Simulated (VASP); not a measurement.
# BaS (Fm-3m) in VASP: elastic constants with PBE

Aim: the elastic constants of BaS with PBE.

Everything below comes from runs of VASP 6.6.1. Logs are shortened: lines on timing, memory, paths and dates and some standing lists are left out, and cuts for length are marked.

## 1. The cell of the first run

The structure is cubic, space group Fm-3m (No. 225). The conventional cell has a = 6.429 Å, b = 6.429 Å, c = 6.429 Å, α = 90.00°, β = 90.00°, γ = 90.00°. Ba (site symmetry m-3m) has 6 S at 3.21 Å within 4.2 Å. S (site symmetry m-3m) has 6 Ba at 3.21 Å within 4.2 Å.

## 2. Elastic constants, PBE

Contents of INCAR:

```
SYSTEM = BaS
PREC = Accurate
ENCUT = 600
EDIFF = 1E-8
ISMEAR = 0
SIGMA = 0.01
LREAL = .FALSE.
LASPH = .TRUE.
NELM = 100
ALGO = Normal
ISIF = 3
LWAVE = .FALSE.
LCHARG = .TRUE.
GGA = PE
IBRION = 6
NFREE = 2
POTIM = 0.015
NSW = 1
```

Contents of KPOINTS:

```
Automatic mesh
0
G
  8 8 8
  0 0 0
```

Contents of POSCAR:

```
BaS
1.0
    0.0000000000      3.2143926808      3.2143926808
    3.2143926808      0.0000000000      3.2143926808
    3.2143926808      3.2143926808      0.0000000000
Ba S
1 1
Direct
    0.0000000000      0.0000000000      0.0000000000
    0.5000000000      0.5000000000      0.5000000000
```

Potentials or basis: VASP PAW PBE potentials, release 64 (Ba_sv, S).

Launch:

```sh
> cat potpaw_PBE.64/Ba_sv/POTCAR potpaw_PBE.64/S/POTCAR > POTCAR
> mpirun -np 1 vasp_std > vasp.out
```

OUTCAR:

```text
SYSTEM = BaS
   PREC = Accurate
   ENCUT = 600
   EDIFF = 1E-8
   ISMEAR = 0
   LREAL = .FALSE.
   LASPH = .TRUE.
   NELM = 100
   ISIF = 3
   GGA = PE
   IBRION = 6
   NFREE = 2
   POTIM = 0.015
   NSW = 1

 ion  position               nearest neighbor table
   1  0.000  0.000  0.000-   2 3.21   2 3.21   2 3.21   2 3.21   2 3.21   2 3.21
   2  0.500  0.500  0.500-   1 3.21   1 3.21   1 3.21   1 3.21   1 3.21   1 3.21

  LATTYP: Found a face centered cubic cell.
 ALAT       =     6.4287853616

  Lattice vectors:

 A1 = (   0.0000000000,   3.2143926808,   3.2143926808)
 A2 = (   3.2143926808,   0.0000000000,   3.2143926808)
 A3 = (   3.2143926808,   3.2143926808,   0.0000000000)

Analysis of symmetry for initial positions (statically):
=====================================================================
 Subroutine PRICEL returns:
 Original cell was already a primitive cell.

 Routine SETGRP: Setting up the symmetry group for a
 face centered cubic supercell.

 Subroutine GETGRP returns: Found 48 space group operations
 (whereof 48 operations were pure point group operations)
 out of a pool of 48 trial point group operations.

The static configuration has the point symmetry O_h .

Analysis of symmetry for dynamics (positions and initial velocities):
=====================================================================
 Subroutine PRICEL returns:
 Original cell was already a primitive cell.

 Routine SETGRP: Setting up the symmetry group for a
 face centered cubic supercell.

 Subroutine GETGRP returns: Found 48 space group operations
 (whereof 48 operations were pure point group operations)
 out of a pool of 48 trial point group operations.

The dynamic configuration has the point symmetry O_h .

 Subroutine INISYM returns: Found 48 space group operations
 (whereof 48 operations are pure point group operations),
 and found     1 'primitive' translations

----------------------------------------------------------------------------------------

                                     Primitive cell

  volume of cell :      66.4243

  direct lattice vectors                    reciprocal lattice vectors
     0.000000000  3.214392681  3.214392681    -0.155550379  0.155550379  0.155550379
     3.214392681  0.000000000  3.214392681     0.155550379 -0.155550379  0.155550379
     3.214392681  3.214392681  0.000000000     0.155550379  0.155550379 -0.155550379

  length of vectors
     4.545837724  4.545837724  4.545837724     0.269421160  0.269421160  0.269421160

  position of ions in fractional coordinates (direct lattice)
     0.000000000  0.000000000  0.000000000
     0.500000000  0.500000000  0.500000000

  ion indices of the primitive-cell ions
   primitive index   ion index
                 1           1
                 2           2

----------------------------------------------------------------------------------------

 KPOINTS: Automatic mesh

Automatic generation of k-mesh.
 Grid dimensions read from file:
 generate k-points for:    8    8    8

 Generating k-lattice:

  Cartesian coordinates                     Fractional coordinates (reciprocal lattice)
[... 107 lines left out ...]
  free energy    TOTEN  =       -10.19315059 eV

  energy without entropy =      -10.19315059  energy(sigma->0) =      -10.19315059

------------------------ aborting loop because EDIFF is reached ----------------------------------------

  FORCE on cell =-STRESS in cart. coord.  units (eV):
  Direction    XX          YY          ZZ          XY          YZ          ZX
  --------------------------------------------------------------------------------------
  -------------------------------------------------------------------------------------
  Total        0.2308180      0.2308180      0.2308180     -0.0000000      0.0000000     -0.0000000
  in kB        5.5674132      5.5674132      5.5674132     -0.0000000      0.0000000     -0.0000000
  external PRESSURE =       5.5674132 kB  Pullay stress =       0.0000000 kB
[... 89 lines left out ...]
  FREE ENERGIE OF THE ION-ELECTRON SYSTEM (eV)
  ---------------------------------------------------
  free  energy   TOTEN  =       -10.1848701164 eV

  energy  without entropy=      -10.1848701164  energy(sigma->0) =      -10.18487012

[... ionic steps 4 to 14 ...]

--------------------------------------- Ionic step       15  -------------------------------------------

 number of electron      16.0000002 magnetization

------------------------ aborting loop because EDIFF is reached ----------------------------------------
[... 67 lines left out ...]
--------------------------------------- Ionic step       17  -------------------------------------------

 number of electron      16.0000001 magnetization

 Free energy of the ion-electron system (eV)
  ---------------------------------------------------
  ext. energy  EPLUGINS =         0.00000000
  ---------------------------------------------------
  free energy    TOTEN  =       -10.19293356 eV

  energy without entropy =      -10.19293356  energy(sigma->0) =      -10.19293356

 E-fermi :   1.4781     XC(G=0):  -8.5457

 val. band max:        1.3541535157   @ k =   0.0000   0.0000   0.0000
 cond. band min:       3.4934662359   @ k =   0.0000   0.5000   0.5000
 fundamental gap:      2.1393127201
 Fermi energy:         1.4781206500

 k-point     1 :       0.0000    0.0000    0.0000
  band No.  band energies     occupation
      1     -24.7811      2.00000
      2      -9.8403      2.00000
      3      -9.8399      2.00000
      4      -9.8399      2.00000
      5      -8.9759      2.00000
      6       1.3541      2.00000
      7       1.3541      2.00000
      8       1.3542      2.00000
      9       4.8612      0.00000
     10       5.2200      0.00000
     11       5.2204      0.00000
     12       5.2204      0.00000
[... 331 lines left out ...]
 k-point    24 :      -0.3750    0.2500    0.1250
  band No.  band energies     occupation
      1     -24.7344      2.00000
      2     -10.6946      2.00000
      3     -10.0204      2.00000
      4      -9.9373      2.00000
      5      -8.1046      2.00000
      6      -0.0986      2.00000
      7       0.5123      2.00000
      8       0.5822      2.00000
      9       6.0140      0.00000
     10       6.1874      0.00000
     11       7.9290      0.00000
     12       8.1345      0.00000

 [... further k-points ...]
[... 5 lines left out ...]
  --------------------------------------------------------------------------------------
  -------------------------------------------------------------------------------------
  Total        0.2344545      0.2302720      0.2302720      0.0000000     -0.0000000      0.0000000
  in kB        5.6551282      5.5542428      5.5542428      0.0000000     -0.0000000      0.0000000
  external PRESSURE =       5.5878712 kB  Pullay stress =       0.0000000 kB
[... 17 lines left out ...]
  FREE ENERGIE OF THE ION-ELECTRON SYSTEM (eV)
  ---------------------------------------------------
  free  energy   TOTEN  =       -10.1929335623 eV

  energy  without entropy=      -10.1929335623  energy(sigma->0) =      -10.19293356

 INTERNAL STRAIN TENSORS FROM STRAINED CELLS
 ============================================

 INTERNAL STRAIN TENSOR FOR ION    1 for displacements in x,y,z  (eV/Angst):
          X           Y           Z          XY          YZ          ZX
  --------------------------------------------------------------------------------
  x    -0.00000     0.00000     0.00000     0.00000     0.00000     0.00000
  y    -0.00000    -0.00000     0.00000     0.00000    -0.00000     0.00000
  z     0.00000    -0.00000    -0.00000     0.00000    -0.00000    -0.00000

 INTERNAL STRAIN TENSORS FROM DISPLACED ATOMS
 ============================================

 INTERNAL STRAIN TENSOR FOR ION    1 for displacements in x,y,z  (eV/Angst):
          X           Y           Z          XY          YZ          ZX
  --------------------------------------------------------------------------------
  x     0.00000     0.00000     0.00000     0.00000     0.00000     0.00000
  y     0.00000     0.00000     0.00000     0.00000     0.00000     0.00000
  z     0.00000     0.00000     0.00000     0.00000     0.00000     0.00000

 INTERNAL STRAIN TENSOR FOR ION    2 for displacements in x,y,z  (eV/Angst):
          X           Y           Z          XY          YZ          ZX
  --------------------------------------------------------------------------------
  x     0.00000     0.00000     0.00000     0.00000     0.00000     0.00000
  y     0.00000     0.00000     0.00000     0.00000     0.00000     0.00000
  z     0.00000     0.00000     0.00000     0.00000     0.00000     0.00000

 Eigenvectors and eigenvalues of the dynamical matrix
 ----------------------------------------------------

   1 f  =    4.248583 THz    26.694634 2PiTHz  141.717471 cm-1    17.570719 meV
             X         Y         Z           dx          dy          dz
      0.000000  0.000000  0.000000     0.000000    0.435270   -0.000000
      3.214393  3.214393  3.214393    -0.000000   -0.900300   -0.000000
[... 21 lines left out ...]
   6 f/i=    0.000870 THz     0.005468 2PiTHz    0.029031 cm-1     0.003599 meV
             X         Y         Z           dx          dy          dz
      0.000000  0.000000  0.000000     0.846835   -0.302410    0.044256
      3.214393  3.214393  3.214393     0.409421   -0.146207    0.021397

--------------------------------------------------------------------------------------------------------

 ELASTIC MODULI CONTR FROM IONIC RELAXATION (kBar)
 Direction    XX          YY          ZZ          XY          YZ          ZX
 --------------------------------------------------------------------------------
 XX           0.0000      0.0000      0.0000      0.0000      0.0000      0.0000
 YY           0.0000      0.0000      0.0000      0.0000      0.0000      0.0000
 ZZ           0.0000      0.0000      0.0000      0.0000      0.0000      0.0000
 XY           0.0000      0.0000      0.0000      0.0000      0.0000      0.0000
 YZ           0.0000      0.0000      0.0000      0.0000      0.0000      0.0000
 ZX           0.0000      0.0000      0.0000      0.0000      0.0000      0.0000
 --------------------------------------------------------------------------------

 TOTAL ELASTIC MODULI (kBar)
 Direction    XX          YY          ZZ          XY          YZ          ZX
 --------------------------------------------------------------------------------
 XX         966.1424    168.6859    168.6859      0.0000     -0.0000      0.0000
 YY         168.6859    966.1424    168.6859      0.0000      0.0000      0.0000
 ZZ         168.6859    168.6859    966.1424     -0.0000     -0.0000      0.0000
 XY           0.0000      0.0000     -0.0000    187.7126      0.0000      0.0000
 YZ          -0.0000      0.0000     -0.0000      0.0000    187.7126      0.0000
 ZX           0.0000      0.0000      0.0000      0.0000      0.0000    187.7126
 --------------------------------------------------------------------------------
```

Run time: 19 min. Hardware: 1 thread of Intel Xeon Platinum 8488C (Sapphire Rapids), shared host; peak memory 0.4 GiB.

What came out:

| Quantity | Value |
| --- | --- |
| Elastic constants C11, C12, C44 | 97, 17, 19 GPa |
| Voigt bulk modulus | 44 GPa |
| Highest phonon frequency at Γ, LO-TO splitting left out | 142 cm⁻¹ |

Phonon frequencies in cm⁻¹ (negative: imaginary):
| q point | frequencies |
| --- | --- |
| (0.000, 0.000, 0.000) | 0 0 0 142 142 142 |

Elastic tensor in Voigt notation (GPa, in the Cartesian axes of the cell as first typed):
```
97 17 17  0  0  0
17 97 17  0  0  0
17 17 97  0  0  0
 0  0  0 19  0  0
 0  0  0  0 19  0
 0  0  0  0  0 19
```

Clamped-ion elastic tensor (GPa):
```
97 17 17  0  0  0
17 97 17  0  0  0
17 17 97  0  0  0
 0  0  0 19  0  0
 0  0  0  0 19  0
 0  0  0  0  0 19
```

Note on the elastic constants: the cell is under a pressure of 0.56 GPa, the mean of the first three numbers on OUTCAR's first "in kB" line. By convention, VASP's IBRION = 6 tables give the curvature of the energy in logarithmic strain, while the moduli and stability follow from the slopes of stress against strain. In a stressed cell the two differ by the pressure in the nine constants of the upper-left block (C11, C12, …, C33). So 0.56 GPa was added to those nine, and the others, such as C44, are unchanged. The table in the OUTCAR excerpt is as VASP printed it.

Caveat: spin-orbit coupling is left out, which moves the levels of the heavy elements.
